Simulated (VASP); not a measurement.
# TaSi2 in VASP: single point with PBEsol

Aim: the single point of TaSi2 with PBEsol.

Program: VASP 6.6.1. These are calculated values, not measurements. Logs are shortened: lines on timing, memory, paths and dates and some standing lists are left out, and cuts for length are marked.

## 1. The cell of the first run

The cell holds a slab with vacuum, 36 atoms: a = 4.761 Å, b = 8.102 Å, c = 28.353 Å, α = 90.00°, β = 90.00°, γ = 107.09°.

## 2. Single point, PBEsol

INCAR

```
ALGO = Normal
DIPOL = 0.5 0.5 0.502
EDIFF = 1E-6
ENCUT = 520
GGA = PS
IDIPOL = 3
ISIF = 2
ISMEAR = 0
LASPH = True
LCHARG = True
LDIPOL = True
LELF = True
LREAL = Auto
LUSENCCL = False
LVACPOTAV = True
LVHAR = True
LWAVE = False
NBANDS = 138
NELM = 80
PREC = Accurate
SIGMA = 0.1
```

KPOINTS

```
k-points
0
Gamma
  8 5 1
```

POSCAR

```
TaSi2
1.0
    4.7608595337      0.0000000000      0.0000000000
   -2.3804297668      7.7445234437      0.0000000000
    0.0000000000      0.0000000000     28.3531412845
Si Ta
24 12
Direct
    0.5315724046      0.0791182738      0.2664607798
    0.9898038590      0.4548779045      0.2848990754
    0.6713671132      0.8781518664      0.3188391713
    0.6219184748      0.2553538669      0.3395729503
    0.2488671571      0.9699912558      0.3645203145
    0.0816481838      0.6423952752      0.3670191935
    0.1817004926      0.3602799252      0.3871986595
    0.6049604713      0.7343684575      0.4040171376
    0.3216944542      0.1645519535      0.4477763098
    0.2706944121      0.5405133371      0.4662139280
    0.8889774954      0.2550163059      0.4871060685
    0.7217312236      0.9262696271      0.4886635585
    0.8205657195      0.6409282750      0.5108120442
    0.2492290532      0.0161522201      0.5288664110
    0.9632277075      0.4448895331      0.5712317936
    0.9111651360      0.8247052463      0.5897763747
    0.5356220199      0.5398229396      0.6111762421
    0.3698205629      0.2095677517      0.6131273483
    0.4697834807      0.9252802327      0.6361181151
    0.8964185868      0.3015415953      0.6544086029
    0.6135537540      0.7266346708      0.6976768682
    0.5495171628      0.1039659977      0.7116071265
    0.1438638681      0.7890104190      0.7324183768
   -0.0189700169      0.4753636780      0.7334904048
    0.1299945943      0.7852969793      0.2869510477
    0.0793670163      0.1633729898      0.3064118265
    0.5271612039      0.5482609912      0.3246926945
    0.7860560017      0.0706636127      0.4047403152
    0.7228513451      0.4497613978      0.4271820422
    0.1630054892      0.8295752686      0.4476438696
    0.4243390882      0.3503246632      0.5287867387
    0.3657867211      0.7312001909      0.5497780266
    0.8061518064      0.1112555662      0.5702635432
    0.0748783329      0.6352158002      0.6487066606
    0.0088922964      0.0113498003      0.6733487121
    0.4441784259      0.3977623268      0.6924104674
```

Potentials or basis: VASP PAW PBE potentials, release 64 (Si, Ta_pv).

The run is started by

```bash
$ cat potpaw_PBE.64/Si/POTCAR potpaw_PBE.64/Ta_pv/POTCAR > POTCAR
$ mpirun -np 1 vasp_std > vasp.out
```

OUTCAR:

```text
EDIFF = 1E-6
   ENCUT = 520
   GGA = PS
   ISIF = 2
   ISMEAR = 0
   LASPH = True
   LREAL = Auto
   NELM = 80
   PREC = Accurate

 ion  position               nearest neighbor table
   1  0.532  0.079  0.266-   3 2.44   4 2.48  25 2.64  26 2.69  26 2.74   5 3.10
   2  0.990  0.455  0.285-   4 2.53  25 2.56  26 2.59  27 2.69   6 2.74  27 2.77
   3  0.671  0.878  0.319-   1 2.44  27 2.56  26 2.57  25 2.62   8 2.66  25 2.67   5 2.68  28 2.86
                             5 2.93
   4  0.622  0.255  0.340-   1 2.48   2 2.53   5 2.57  27 2.58  28 2.64  26 2.64  26 2.67   7 2.83
                             7 2.88  29 2.90
   5  0.249  0.970  0.365-   6 2.54  26 2.56   4 2.57  30 2.60  25 2.63   3 2.68  28 2.70   9 2.80
                            28 2.81   3 2.93   1 3.10   8 3.11
   6  0.082  0.642  0.367-  25 2.53   7 2.53   5 2.54  29 2.59   8 2.60  30 2.71  27 2.73   2 2.74
                             8 2.79  27 2.79  10 3.14
   7  0.182  0.360  0.387-   6 2.53   9 2.56  27 2.59  28 2.59  10 2.64  29 2.71  29 2.74  26 2.75
                             4 2.83   4 2.88   8 3.14
   8  0.605  0.734  0.404-  10 2.58   6 2.60  28 2.61  29 2.61   3 2.66  27 2.67  30 2.74   6 2.79
                            12 2.82  30 2.82   5 3.11   7 3.14
   9  0.322  0.165  0.448-   7 2.56  14 2.57  30 2.59  29 2.60  11 2.63  31 2.71  28 2.73   5 2.80
                            11 2.81  28 2.82
  10  0.271  0.541  0.466-  11 2.56   8 2.58  31 2.59  30 2.59   7 2.64  29 2.71  29 2.73  32 2.79
[... 8 lines left out ...]
                            12 2.80  18 2.82
  15  0.963  0.445  0.571-  13 2.56  33 2.58  20 2.61  32 2.61  17 2.63  34 2.65  31 2.73  31 2.80
                            11 2.80  17 2.84  18 3.14
  16  0.911  0.825  0.590-  34 2.54  17 2.54  14 2.55  33 2.57  13 2.65  32 2.73  32 2.74  35 2.78
                            19 2.80  19 2.86
  17  0.536  0.540  0.611-  16 2.54  36 2.55  18 2.56  32 2.61  15 2.63  34 2.67  34 2.75  31 2.76
                            15 2.84  21 2.85
  18  0.370  0.210  0.613-  17 2.56  19 2.57  35 2.61  31 2.63  20 2.67  36 2.68  33 2.72  14 2.82
                            20 2.83  33 2.84  22 3.11  15 3.14
  19  0.470  0.925  0.636-  22 2.55  34 2.57  18 2.57  21 2.60  33 2.63  35 2.67  35 2.70  16 2.80
                            16 2.86  32 2.87
  20  0.896  0.302  0.654-  22 2.52  34 2.59  15 2.61  24 2.62  35 2.62  18 2.67  36 2.72  36 2.72
                            33 2.80  18 2.83
  21  0.614  0.727  0.698-  36 2.55  19 2.60  35 2.61  23 2.62  23 2.62  34 2.82  17 2.85  34 2.87

  22  0.550  0.104  0.712-  20 2.52  19 2.55  36 2.63  35 2.69  35 2.74  23 2.77  18 3.11
  23  0.144  0.789  0.732-  24 2.43  21 2.62  21 2.62  34 2.66  35 2.67  22 2.77
  24  0.981  0.475  0.733-  23 2.43  20 2.62  34 2.70  36 2.71  36 2.73
  25  0.130  0.785  0.287-   6 2.53   2 2.56   3 2.62   5 2.63   1 2.64   3 2.67  27 3.14  26 3.19
                            27 3.25
  26  0.079  0.163  0.306-   5 2.56   3 2.57   2 2.59   4 2.64   4 2.67   1 2.69   1 2.74   7 2.75
                            28 3.11  25 3.19  27 3.26
  27  0.527  0.548  0.325-   3 2.56   4 2.58   7 2.59   8 2.67   2 2.69   6 2.73   2 2.77   6 2.79
                            25 3.14  29 3.22  25 3.25  26 3.26
  28  0.786  0.071  0.405-   7 2.59   8 2.61  12 2.63   4 2.64   5 2.70   9 2.73  11 2.74   5 2.81
                             9 2.82   3 2.86  26 3.11  29 3.24  30 3.25  30 3.27
  29  0.723  0.450  0.427-   6 2.59   9 2.60  11 2.60   8 2.61  10 2.71   7 2.71  10 2.73   7 2.74
                            13 2.80   4 2.90  31 3.21  27 3.22  30 3.23  28 3.24
  30  0.163  0.830  0.448-  10 2.59   9 2.59  13 2.60   5 2.60   6 2.71  12 2.71  14 2.72   8 2.74
                            12 2.80   8 2.82  32 3.23  29 3.23  28 3.25  28 3.27
[... 267 lines left out ...]
 non-spin polarized calculation
 Gauss-broadening in eV      SIGMA  =   0.10
  energy-cutoff  :      520.00
  volume of cell :     1045.40
 maximum number of plane-waves:     28205
   NGX = 17   NGY = 31   NGZ =105

 dipolmoment           0.000000      0.000000     -0.973651 electrons x Angstroem

 number of electron     228.0000002 magnetization

 dipolmoment           0.000000      0.000000      0.111036 electrons x Angstroem

 Free energy of the ion-electron system (eV)
  ---------------------------------------------------
  ext. energy  EPLUGINS =         0.00000000
  ---------------------------------------------------
  free energy    TOTEN  =      -298.60052452 eV

  energy without entropy =     -298.53433685  energy(sigma->0) =     -298.56743068

 E-fermi :   2.1135     XC(G=0):  -6.7711

 val. band max:        2.1132044384   @ k =   0.5000   0.0000   0.0000
 cond. band min:       2.1177400454   @ k =   0.5000   0.2000   0.0000
 fundamental gap:      0.0045356070
 Fermi energy:         2.1134920543

 k-point     1 :       0.0000    0.0000    0.0000
  band No.  band energies     occupation
      1     -32.5169      2.00000
      2     -32.3465      2.00000
      3     -32.2978      2.00000
      4     -32.2219      2.00000
      5     -32.1745      2.00000
      6     -32.1491      2.00000
[... 2698 lines left out ...]
    125       3.7924      0.00000
    126       3.8900      0.00000
 [bands above 126 left out]

------------------------ aborting loop because EDIFF is reached ----------------------------------------

  FORCE on cell =-STRESS in cart. coord.  units (eV):
  Direction    XX          YY          ZZ          XY          YZ          ZX
  --------------------------------------------------------------------------------------
  -------------------------------------------------------------------------------------
  Total      -11.6699249     -6.0104808      0.8326568     -0.4617579     -0.1545351     -0.0876810
  in kB      -17.8853480     -9.2116738      1.2761313     -0.7076910     -0.2368408     -0.1343800
  external PRESSURE =      -8.6069635 kB  Pullay stress =       0.0000000 kB

 VOLUME and BASIS-vectors are now :
 -----------------------------------------------------------------------------
  energy-cutoff  :      520.00
  volume of cell :     1045.40
      direct lattice vectors                 reciprocal lattice vectors
     4.760859534  0.000000000  0.000000000     0.210046105  0.064561752 -0.000000000
    -2.380429767  7.744523444  0.000000000     0.000000000  0.129123504  0.000000000
     0.000000000  0.000000000 28.353141285     0.000000000 -0.000000000  0.035269461

 POSITION                                       TOTAL-FORCE (eV/Angst)
 -----------------------------------------------------------------------------------
      2.34241      0.61273      7.55500         0.003420      0.001044     -0.017514
      3.62951      3.52281      8.07778        -0.000269      0.001657     -0.007302
      1.10591      6.80087      9.04009        -0.001240     -0.001751     -0.001379
      2.35301      1.97759      9.62796         0.004198      0.000997     -0.000306
     -1.12417      7.51212     10.33530         0.005475     -0.000259     -0.005908
     -1.14046      4.97505     10.40615         0.004152      0.000790     -0.001074
[... 28 lines left out ...]
      0.01532      0.08790     19.09155        -0.003659      0.001220      0.005430
      1.16783      3.08048     19.63201        -0.009507     -0.008153      0.013096
 -----------------------------------------------------------------------------------
    total drift:                               -0.006441      0.009780      0.003543

  FREE ENERGIE OF THE ION-ELECTRON SYSTEM (eV)
  ---------------------------------------------------
  free  energy   TOTEN  =      -298.6005245168 eV

  energy  without entropy=     -298.5343368481  energy(sigma->0) =     -298.56743068

 vacuum level on the upper side and lower side of the slab         7.245         6.700
```

OSZICAR:

```text
N       E                     dE             d eps       ncg     rms          rms(c)
DAV:   1     0.159918798317E+04    0.15992E+04   -0.11178E+05  6924   0.143E+03
DAV:   2    -0.200659368514E+03   -0.17998E+04   -0.17536E+04  6710   0.334E+02
DAV:   3    -0.307371920671E+03   -0.10671E+03   -0.10329E+03  7640   0.697E+01
[... 31 lines left out ...]
DAV:  35    -0.298600485934E+03   -0.27875E-04   -0.14593E-06  4512   0.249E-03    0.445E-03
DAV:  36    -0.298600513695E+03   -0.27761E-04   -0.27411E-06  4616   0.327E-03    0.335E-03
DAV:  37    -0.298600521650E+03   -0.79546E-05   -0.13160E-06  4280   0.302E-03    0.225E-03
DAV:  38    -0.298600524094E+03   -0.24436E-05   -0.44227E-07  3840   0.153E-03    0.210E-03
DAV:  39    -0.298600524517E+03   -0.42314E-06   -0.12936E-07  3528   0.877E-04
   1 F= -.29860052E+03 E0= -.29856743E+03  d E =-.661877E-01
```

Wall time 20 min (1 × NVIDIA H100 80GB with 1 thread of AMD EPYC 7R13 (Zen 3), shared host); peak memory 2.9 GiB.

Results:

```yaml
Free_energy: -298.6005 eV
Largest_force: 0.023 eV/Å
Band_gap_on_the_k_mesh: zero (bands 114 and 115 overlap by 0.35 eV)
```

Forces in eV/Å, atoms in the order of the input:
```
Si   0.003  0.001 -0.018
Si   0.000  0.002 -0.007
Si  -0.001 -0.002 -0.001
Si   0.004  0.001  0.000
Si   0.005  0.000 -0.006
Si   0.004  0.001 -0.001
Si  -0.002  0.002  0.001
Si  -0.002  0.000 -0.002
Si  -0.004  0.001  0.003
Si  -0.001 -0.001 -0.002
Si   0.004  0.000  0.000
Si   0.003  0.001  0.000
Si   0.001  0.003  0.005
Si  -0.003 -0.001  0.000
Si  -0.003 -0.001  0.004
Si  -0.003  0.002  0.001
Si   0.005  0.002  0.000
Si   0.002  0.000  0.002
Si   0.004  0.001  0.005
Si  -0.002 -0.003 -0.005
Si  -0.004  0.010  0.012
Si   0.009 -0.003  0.013
Si  -0.010  0.004  0.020
Si  -0.004 -0.012  0.011
Ta  -0.011 -0.002 -0.020
Ta   0.004  0.001 -0.010
Ta   0.007  0.002 -0.011
Ta  -0.005  0.001 -0.007
Ta  -0.001  0.001 -0.001
Ta   0.002 -0.001 -0.009
Ta   0.007  0.000 -0.005
Ta   0.001  0.002  0.004
Ta  -0.005  0.000  0.005
Ta   0.009 -0.007  0.001
Ta  -0.004  0.001  0.005
Ta  -0.010 -0.008  0.013
```

Levels at points of the mesh, in eV from the Fermi level:
```
           k point  band 112  band 113  band 114  band 115  band 116  band 117
(0.00, 0.00, 0.00)     -0.62     -0.56     -0.40     -0.29     -0.01      0.59
(0.50, 0.00, 0.00)     -0.20     -0.18      0.00      0.09      0.12      0.22
```

Caveat: the PAW data sets were made with another functional, which shifts forces and pressure a little; spin-orbit coupling is left out, which moves the levels of the heavy elements.
